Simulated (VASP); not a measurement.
# CmAs (Fm-3m) in VASP: single point with PBE

Aim: the single point of CmAs with PBE.

Everything below comes from runs of VASP 6.6.1. Logs are shortened: lines on timing, memory, paths and dates and some standing lists are left out, and cuts for length are marked.

## 1. The cell of the first run

It takes space group Fm-3m (No. 225, cubic). The conventional cell has a = 5.901 Å, b = 5.901 Å, c = 5.901 Å, α = 90.00°, β = 90.00°, γ = 90.00°. Within 3.9 Å of Cm (site symmetry m-3m) lie 6 As at 2.95 Å. As (site symmetry m-3m) has 6 Cm at 2.95 Å within 3.9 Å.

## 2. Single point, PBE, collinear spin

INCAR reads:

```
SYSTEM = CmAs
PREC = Accurate
ENCUT = 520
EDIFF = 1E-7
ISMEAR = 0
SIGMA = 0.05
LREAL = .FALSE.
LASPH = .TRUE.
NELM = 150
ALGO = Normal
ISIF = 2
LWAVE = .FALSE.
LCHARG = .TRUE.
ISPIN = 2
MAGMOM = 7 0
LORBIT = 11
LMAXMIX = 6
GGA = PE
LELF = .TRUE.
LVHAR = .TRUE.
NBANDS = 22
```

KPOINTS reads:

```
regular mesh
0
G
  6 6 6
  0 0 0
```

POSCAR reads:

```
CmAs
1.0
    0.0000000000      2.9504988144      2.9504988144
    2.9504988144      0.0000000000      2.9504988144
    2.9504988144      2.9504988144      0.0000000000
Cm As
1 1
Direct
    0.5000000000      0.5000000000      0.5000000000
    0.0000000000      0.0000000000      0.0000000000
```

Potentials or basis: VASP PAW PBE potentials, release 64 (Cm, As).

Started as:

```sh
$ cat potpaw_PBE.64/Cm/POTCAR potpaw_PBE.64/As/POTCAR > POTCAR
$ mpirun -np 1 vasp_std > vasp.out
```

OUTCAR:

```text
SYSTEM = CmAs
   PREC = Accurate
   ENCUT = 520
   EDIFF = 1E-7
   ISMEAR = 0
   LREAL = .FALSE.
   LASPH = .TRUE.
   NELM = 150
   ISIF = 2
   ISPIN = 2
   LORBIT = 11
   GGA = PE

 ion  position               nearest neighbor table
   1  0.500  0.500  0.500-   2 2.95   2 2.95   2 2.95   2 2.95   2 2.95   2 2.95
   2  0.000  0.000  0.000-   1 2.95   1 2.95   1 2.95   1 2.95   1 2.95   1 2.95

  LATTYP: Found a face centered cubic cell.
 ALAT       =     5.9009976288

  Lattice vectors:

 A1 = (   0.0000000000,   2.9504988144,   2.9504988144)
 A2 = (   2.9504988144,   0.0000000000,   2.9504988144)
 A3 = (   2.9504988144,   2.9504988144,   0.0000000000)

Analysis of symmetry for initial positions (statically):
=====================================================================
 Subroutine PRICEL returns:
 Original cell was already a primitive cell.

 Routine SETGRP: Setting up the symmetry group for a
 face centered cubic supercell.

 Subroutine GETGRP returns: Found 48 space group operations
 (whereof 48 operations were pure point group operations)
 out of a pool of 48 trial point group operations.

The static configuration has the point symmetry O_h .

Analysis of symmetry for dynamics (positions and initial velocities):
=====================================================================
 Subroutine PRICEL returns:
 Original cell was already a primitive cell.

 Routine SETGRP: Setting up the symmetry group for a
 face centered cubic supercell.

 Subroutine GETGRP returns: Found 48 space group operations
 (whereof 48 operations were pure point group operations)
 out of a pool of 48 trial point group operations.

The dynamic configuration has the point symmetry O_h .

Analysis of structural, dynamic, and magnetic symmetry:
=====================================================================
 Subroutine PRICEL returns:
 Original cell was already a primitive cell.

 Routine SETGRP: Setting up the symmetry group for a
 face centered cubic supercell.

 Subroutine GETGRP returns: Found 48 space group operations
 (whereof 48 operations were pure point group operations)
 out of a pool of 48 trial point group operations.

The overall configuration has the point symmetry O_h .

 Subroutine INISYM returns: Found 48 space group operations
 (whereof 48 operations are pure point group operations),
 and found     1 'primitive' translations

----------------------------------------------------------------------------------------

                                     Primitive cell

  volume of cell :      51.3708

  direct lattice vectors                    reciprocal lattice vectors
     0.000000000  2.950498814  2.950498814    -0.169462871  0.169462871  0.169462871
     2.950498814  0.000000000  2.950498814     0.169462871 -0.169462871  0.169462871
     2.950498814  2.950498814  0.000000000     0.169462871  0.169462871 -0.169462871

  length of vectors
     4.172635439  4.172635439  4.172635439     0.293518303  0.293518303  0.293518303

  position of ions in fractional coordinates (direct lattice)
     0.500000000  0.500000000  0.500000000
     0.000000000  0.000000000  0.000000000

  ion indices of the primitive-cell ions
   primitive index   ion index
                 1           1
                 2           2

----------------------------------------------------------------------------------------

 KPOINTS: regular mesh

Automatic generation of k-mesh.
 Grid dimensions read from file:
 generate k-points for:    6    6    6

 Generating k-lattice:

  Cartesian coordinates                     Fractional coordinates (reciprocal lattice)
    -0.028243812  0.028243812  0.028243812     0.166666667  0.000000000  0.000000000
     0.028243812 -0.028243812  0.028243812     0.000000000  0.166666667  0.000000000
     0.028243812  0.028243812 -0.028243812     0.000000000  0.000000000  0.166666667

  Length of vectors
     0.048919717  0.048919717  0.048919717

  Shift w.r.t. Gamma in fractional coordinates (k-lattice)
     0.000000000  0.000000000  0.000000000

 Subroutine IBZKPT returns following result:
 ===========================================

 Found     16 irreducible k-points:

 Following reciprocal coordinates:
            Coordinates               Weight
  0.000000  0.000000  0.000000      1.000000
  0.166667  0.000000  0.000000      8.000000
  0.333333  0.000000  0.000000      8.000000
  0.500000  0.000000  0.000000      4.000000
  0.166667  0.166667  0.000000      6.000000
  0.333333  0.166667  0.000000     24.000000
[... 8 lines left out ...]
 -0.333333  0.333333  0.166667     24.000000
 -0.333333  0.500000  0.166667     12.000000
   k-points           NKPTS =     16   k-points in BZ     NKDIM =     16   number of bands    NBANDS=     22
   number of dos      NEDOS =    301   number of ions     NIONS =      2
   total plane-waves  NPLWV =  32768
   dimension x,y,z NGX =    32 NGY =   32 NGZ =   32
   dimension x,y,z NGXF=    64 NGYF=   64 NGZF=   64
   ions per type =               1   1
   NGX,Y,Z   is equivalent  to a cutoff of  12.75, 12.75, 12.75 a.u.
   NGXF,Y,Z  is equivalent  to a cutoff of  25.50, 25.50, 25.50 a.u.
 SYSTEM =  CmAs
   PREC   = accura    normal or accurate (medium, high low for compatibility)
   ISTART =      0    job   : 0-new  1-cont  2-samecut
   ICHARG =      2    charge: 1-file 2-atom 10-const
   ISPIN  =      2    spin polarized calculation?
   LNONCOLLINEAR =      F non collinear calculations
   LSORBIT =      F    spin-orbit coupling
   LASPH  =      T    aspherical Exc in radial PAW
   ENCUT  =  520.0 eV  38.22 Ry    6.18 a.u.   7.76  7.76  7.76*2*pi/ulx,y,z
   NELM   =    150;   NELMIN=  2; NELMDL= -5     # of ELM steps
   EDIFF  = 0.1E-06   stopping-criterion for ELM
   LREAL  =      F    real-space projection
   EDIFFG = 0.1E-05   stopping-criterion for IOM
   NSW    =      0    number of steps for IOM
   IBRION =     -1    ionic relax: 0-MD 1-quasi-New 2-CG
   NFREE  =      0    steps in history (QN), initial steepest desc. (CG)
   ISIF   =      2    stress and relaxation
   ISYM   =      2    0-nonsym 1-usesym 2-fastsym
   POTIM  = 0.5000    time-step for ionic-motion
   TEBEG  =    0.0;   TEEND  =   0.0 temperature during run
   PSTRESS=    0.0 pullay stress
   NELECT =      23.0000    total number of electrons
   NUPDOWN=      -1.0000    fix difference up-down
   EMIN   =  10.00;   EMAX   =-10.00  energy-range for DOS
   EFERMI =   0.00;   METHOD = LEGACY
   ISMEAR =     0;   SIGMA  =   0.05  broadening in eV -4-tet -1-fermi 0-gaus
   EFERMI_NEDOS =   21; number of points for ismear=-14 and -15
   IALGO  =     38    algorithm
   IMIX   =      4    mixing-type and parameters
     AMIX     =   0.40;   BMIX     =  1.00
     AMIX_MAG =   1.60;   BMIX_MAG =  1.00
  volume/ion in A,a.u.               =      25.69       173.33
  Fermi-wavevector in a.u.,A,eV,Ry     =   1.252407  2.366705 21.341040  1.568522
  Thomas-Fermi vector in A             =   2.386308
   LORBIT       =     11    0 simple, 1 ext, 2 COOP (PROOUT), +10 PAW based schemes
   GGA     = PE    functional components
   LHFCALC =     F    Hartree Fock is set to
   AEXX    =    0.0000 exact exchange contribution
   IVDW    =     0    specifies the selected vdW correction
   LEPSILON=     F    determine dielectric tensor
   LRPA    =     F    only Hartree local field effects (RPA)
 spin polarized calculation
 Gauss-broadening in eV      SIGMA  =   0.05
  energy-cutoff  :      520.00
  volume of cell :       51.37
 maximum number of plane-waves:      1411
   NGX = 15   NGY = 15   NGZ = 15

 number of electron      23.0000001 magnetization       6.9714177

 Free energy of the ion-electron system (eV)
  ---------------------------------------------------
  ext. energy  EPLUGINS =         0.00000000
  ---------------------------------------------------
  free energy    TOTEN  =       -25.05896211 eV

  energy without entropy =      -25.05776719  energy(sigma->0) =      -25.05836465

 E-fermi :   7.5175     XC(G=0): -10.5350

 val. band max:        7.5108417796   @ k =   0.5000   0.5000   0.0000
 cond. band min:       7.5214010161   @ k =   0.1667   0.1667   0.0000
 fundamental gap:      0.0105592364
 Fermi energy:         7.5175303138

 spin component 1

 k-point     1 :       0.0000    0.0000    0.0000
  band No.  band energies     occupation
      1     -44.3666      1.00000
      2     -14.0854      1.00000
      3     -14.0854      1.00000
      4     -14.0854      1.00000
      5      -3.6963      1.00000
      6       4.4286      1.00000
[... 14 lines left out ...]
     21       9.9694      0.00000
     22      15.2747      0.00000

 k-point     2 :       0.1667    0.0000    0.0000
  band No.  band energies     occupation
      1     -44.3651      1.00000
      2     -14.1726      1.00000
      3     -14.0919      1.00000
      4     -14.0919      1.00000
      5      -3.3289      1.00000
      6       4.2205      1.00000
[... 14 lines left out ...]
     21      12.1040      0.00000
     22      16.3166      0.00000

 k-point     3 :       0.3333    0.0000    0.0000
  band No.  band energies     occupation
      1     -44.3623      1.00000
      2     -14.3389      1.00000
      3     -14.1048      1.00000
      4     -14.1048      1.00000
      5      -2.4772      1.00000
      6       3.3337      1.00000
[... 14 lines left out ...]
     21      14.1920      0.00000
     22      16.4582      0.00000
[... 276 lines left out ...]
 k-point    15 :      -0.3333    0.3333    0.1667
  band No.  band energies     occupation
      1     -44.3594      1.00000
      2     -14.3263      1.00000
      3     -14.2315      1.00000
      4     -14.1618      1.00000
      5      -2.2839      1.00000
      6       3.7595      1.00000
[... 14 lines left out ...]
     21      15.5502      0.00000
     22      17.0221      0.00000

 k-point    16 :      -0.3333    0.5000    0.1667
  band No.  band energies     occupation
      1     -44.3589      1.00000
      2     -14.3099      1.00000
      3     -14.2311      1.00000
      4     -14.2005      1.00000
      5      -2.4830      1.00000
      6       4.2785      1.00000
[... 14 lines left out ...]
     21      14.6269      0.00000
     22      17.2410      0.00000
 Fermi energy:         7.5175303138

 spin component 2

 k-point     1 :       0.0000    0.0000    0.0000
  band No.  band energies     occupation
      1     -40.6579      1.00000
      2     -11.3735      1.00000
      3     -11.3735      1.00000
      4     -11.3735      1.00000
      5      -3.6319      1.00000
      6       6.7334      1.00000
[... 14 lines left out ...]
     21      10.5689      0.00000
     22      16.0667      0.00000

 k-point     2 :       0.1667    0.0000    0.0000
  band No.  band energies     occupation
      1     -40.6560      1.00000
      2     -11.5058      1.00000
      3     -11.3811      1.00000
      4     -11.3811      1.00000
      5      -3.2379      1.00000
      6       5.5971      1.00000
[... 14 lines left out ...]
     21      12.6243      0.00000
     22      17.1521      0.00000

 k-point     3 :       0.3333    0.0000    0.0000
  band No.  band energies     occupation
      1     -40.6521      1.00000
      2     -11.7492      1.00000
      3     -11.3963      1.00000
      4     -11.3963      1.00000
      5      -2.3575      1.00000
      6       3.8422      1.00000
[... 14 lines left out ...]
     21      15.1042      0.00000
     22      17.3321      0.00000
[... 276 lines left out ...]
 k-point    15 :      -0.3333    0.3333    0.1667
  band No.  band energies     occupation
      1     -40.6481      1.00000
      2     -11.7178      1.00000
      3     -11.5717      1.00000
      4     -11.4776      1.00000
      5      -2.2459      1.00000
      6       4.2600      1.00000
[... 14 lines left out ...]
     21      16.4591      0.00000
     22      18.0619      0.00000

 k-point    16 :      -0.3333    0.5000    0.1667
  band No.  band energies     occupation
      1     -40.6474      1.00000
      2     -11.6794      1.00000
      3     -11.5715      1.00000
      4     -11.5386      1.00000
      5      -2.4796      1.00000
      6       5.2319      1.00000
[... 14 lines left out ...]
     21      15.5769      0.00000
     22      18.0247      0.00000

------------------------ aborting loop because EDIFF is reached ----------------------------------------

  FORCE on cell =-STRESS in cart. coord.  units (eV):
  Direction    XX          YY          ZZ          XY          YZ          ZX
  --------------------------------------------------------------------------------------
  -------------------------------------------------------------------------------------
  Total        0.2132046      0.2132046      0.2132046     -0.0000000      0.0000000     -0.0000000
  in kB        6.6495286      6.6495286      6.6495286     -0.0000000      0.0000000     -0.0000000
  external PRESSURE =       6.6495286 kB  Pullay stress =       0.0000000 kB

 VOLUME and BASIS-vectors are now :
 -----------------------------------------------------------------------------
  energy-cutoff  :      520.00
  volume of cell :       51.37
      direct lattice vectors                 reciprocal lattice vectors
     0.000000000  2.950498814  2.950498814    -0.169462871  0.169462871  0.169462871
     2.950498814  0.000000000  2.950498814     0.169462871 -0.169462871  0.169462871
     2.950498814  2.950498814  0.000000000     0.169462871  0.169462871 -0.169462871

 POSITION                                       TOTAL-FORCE (eV/Angst)
 -----------------------------------------------------------------------------------
      2.95050      2.95050      2.95050         0.000000      0.000000      0.000000
      0.00000      0.00000      0.00000        -0.000000     -0.000000     -0.000000
 -----------------------------------------------------------------------------------
    total drift:                               -0.000000     -0.000000      0.000000

  FREE ENERGIE OF THE ION-ELECTRON SYSTEM (eV)
  ---------------------------------------------------
  free  energy   TOTEN  =       -25.0589621130 eV

  energy  without entropy=      -25.0577671867  energy(sigma->0) =      -25.05836465

 total charge

# of ion       s       p       d       f       tot
--------------------------------------------------
    1        2.153   6.262   0.737   6.985  16.137
    2        1.208   1.640   0.019   0.000   2.867
--------------------------------------------------
tot          3.362   7.901   0.755   6.985  19.003

 magnetization (x)

# of ion       s       p       d       f       tot
--------------------------------------------------
    1        0.019  -0.104   0.166   6.657   6.738
    2       -0.011  -0.087   0.009   0.000  -0.089
--------------------------------------------------
tot          0.009  -0.191   0.175   6.657   6.649
```

Wall time 1.9 min (1 thread of AMD EPYC 7R43 (Zen 3), shared host); peak memory 0.2 GiB.

Results:

```
Free energy                                           : -25.0590 eV
Pressure                                              : 0.7 GPa
Band gap on the k mesh                                : zero (filled and empty bands overlap)
Net moment                                            : 6.97 μB per cell
Site moments                                          : Cm +6.74; As -0.09 μB
Valence electrons inside the program's atomic spheres : Cm 16.14; As 2.87
```

Caveat: the magnetic or orbital state may not be the lowest; spin-orbit coupling is left out, which moves the levels of the heavy elements.
